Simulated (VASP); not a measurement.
# CsEu: single point with PBE

Crystal: CsEu.

```
CELL_PARAMETERS angstrom
4.52317 0.00000 0.00000
-2.26158 3.91718 0.00000
0.00000 0.00000 8.11402
ATOMIC_POSITIONS crystal
Eu 0.66667 0.33333 0.00000
Cs 0.00000 0.00000 0.50000
```

```yaml
Program: VASP 6.6.1
Task: single point
Functional: PBE
Potentials_or_basis: VASP PAW PBE potentials, release 64 (Eu, Cs_sv)
Cutoff: 520 eV
k_mesh: 7 × 7 × 4
Occupations: fermi-dirac, width 0.05 eV
Spin: collinear spin, ferromagnetic start
Starting_moments: "[7.0, 0.0] μB"
Dipole_correction: no
Further_INCAR_settings: ALGO = Normal; EDIFF = 1e-07; NBANDS = 24
```

```
Pressure                                              : -0.4 GPa
Net moment                                            : 7.62 μB per cell
Site moments                                          : Eu +6.76; Cs +0.02 μB
Valence electrons inside the program's atomic spheres : Eu 14.73; Cs 6.55
```

Levels at points of the mesh, in eV from the Fermi level:
Spin up:
```tsv
k point	band 14	band 15	band 16	band 17	band 18	band 19	band 20	band 21
(0.00, 0.00, 0.00)	-0.52	-0.50	-0.50	-0.47	0.26	1.51	1.51	1.55
(0.00, 0.00, 0.50)	-0.52	-0.50	-0.50	-0.47	0.73	1.24	1.49	1.49
```
Spin down:
| k point | band 5 | band 6 | band 7 | band 8 | band 9 | band 10 | band 11 | band 12 | band 13 | band 14 |
| --- | --- | --- | --- | --- | --- | --- | --- | --- | --- | --- |
| (0.00, 0.00, 0.00) | -18.56 | -10.32 | -10.13 | -10.13 | -2.59 | -0.45 | 0.78 | 2.03 | 2.37 | 2.37 |
| (0.00, 0.00, 0.50) | -18.56 | -10.33 | -10.13 | -10.13 | -2.16 | -1.21 | 1.34 | 1.45 | 2.35 | 2.35 |

Wall time 6.5 min on 1 thread of Intel Xeon 8481C (shared host), peak memory 0.43 GiB.

Caveat: spin-orbit coupling is left out, which moves the levels of the heavy elements; semilocal functionals describe open f shells poorly, which spoils levels, moments and volumes. The state reached can hang on the start; a lower one may exist.
